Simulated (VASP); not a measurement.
A run of VASP 6.6.1 is set up as follows.

Contents of INCAR:

```
ALGO = Normal
EDIFF = 1E-6
ENCUT = 520
GGA = PE
GGA_COMPAT = False
ISIF = 2
ISMEAR = -1
LASPH = True
LCHARG = False
LREAL = False
LWAVE = False
NBANDS = 72
NELM = 120
NELMDL = -8
PREC = Accurate
SIGMA = 0.05
```

The input KPOINTS:

```
k-points
0
Gamma
  2 2 1
```

POSCAR

```
Si10H4F
1.0
    7.6791800000      0.0000000000      0.0000000000
    0.0000000000      7.6791800000      0.0000000000
    0.0000000000      0.0000000000     19.2555000000
H Si F
8 20 2
Direct
    0.4093926695      0.0000000000      0.0519332139
    0.0906086327      0.0000000000      0.0519332139
    0.9093939718      0.0000000000      0.0519332139
    0.5906099349      0.0000000000      0.0519332139
    0.4093926695      0.5000013022      0.0519332139
    0.0906086327      0.5000013022      0.0519332139
    0.9093939718      0.5000013022      0.0519332139
    0.5906099349      0.5000013022      0.0519332139
    0.2500006511      0.0000000000      0.0968814105
    0.7500019533      0.0000000000      0.0968814105
    0.2500006511      0.5000013022      0.0968814105
    0.7500019533      0.5000013022      0.0968814105
    0.2610825635      0.2526962514      0.1569317857
    0.7256243505      0.2516023846      0.1543247384
    0.2502220289      0.7550285317      0.1651164602
    0.7323698624      0.7556015095      0.1654540261
   -0.0058860451      0.1767115760      0.2022798681
    0.5019937025      0.2978963900      0.2292955260
   -0.0094801789      0.7894072023      0.2347952533
    0.4698678765      0.7775960454      0.2323076524
    0.0362278264      0.0281931144      0.3139726312
    0.4948575239      0.0544068507      0.3064630885
    0.1138663243      0.4854815228      0.2366648490
    0.4863019229      0.5095335700      0.3085196437
    0.2604574968      0.0628712962      0.3989509491
    0.7727517782      0.1068082790      0.3653968996
    0.2549621184      0.3336684386      0.3245150736
    0.7513953313      0.4355022281      0.3625665394
    0.8742339677      0.5262931719      0.4321933993
    0.6845131902      0.6564112314      0.3113240373
```

Potentials or basis: VASP PAW PBE potentials, release 64 (H, Si, F).

Command:

```console
$ cat potpaw_PBE.64/H/POTCAR potpaw_PBE.64/Si/POTCAR potpaw_PBE.64/F/POTCAR > POTCAR
$ mpirun -np 1 vasp_std > vasp.out
```

**Question.** Predict the largest force.

**Answer.** 2.890 eV/Å.

**Question.** Estimate the band gap on the k mesh.

**Answer.** Zero (bands 51 and 52 overlap by 0.37 eV).

Forces on the atoms (eV/Å):
```
H   -0.354 -0.133 -0.309
H    0.574  0.123 -0.061
H   -0.542  0.062  0.008
H    0.421 -0.199 -0.382
H   -0.463  0.156 -0.129
H    0.565  0.062 -0.028
H   -0.575  0.089 -0.022
H    0.502  0.130 -0.145
Si   0.357 -0.229 -1.022
Si  -0.595 -0.633 -1.249
Si  -0.132  1.032 -1.007
Si   0.151  1.208 -0.915
Si   0.296 -0.275  0.460
Si   0.777 -0.276  1.065
Si  -2.458  0.164 -1.314
Si   0.122 -0.087  0.623
Si  -0.256  0.480  1.516
Si  -0.130 -1.487 -0.048
Si   0.430 -0.626 -0.120
Si   1.938  0.225  2.132
Si  -0.463 -0.525 -0.615
Si  -0.017 -0.892 -0.054
Si  -1.090 -0.177  0.526
Si  -0.010  2.349  0.184
Si   0.360  0.898 -1.177
Si  -0.350  0.936 -0.124
Si  -0.793 -1.282  1.367
Si   1.298 -0.750  1.999
F   -1.675 -0.802 -2.182
F    2.112  0.459  1.023
```

Caveat: the k points lie up to 0.41 Å⁻¹ apart; there is no dipole correction, which matters where the two faces differ.

Cost: the PBE single point behind this (30 atoms in its input) took 19 min (wall time) on one MPI rank of virtual AMD Turin. The host was shared, so the time is rough.
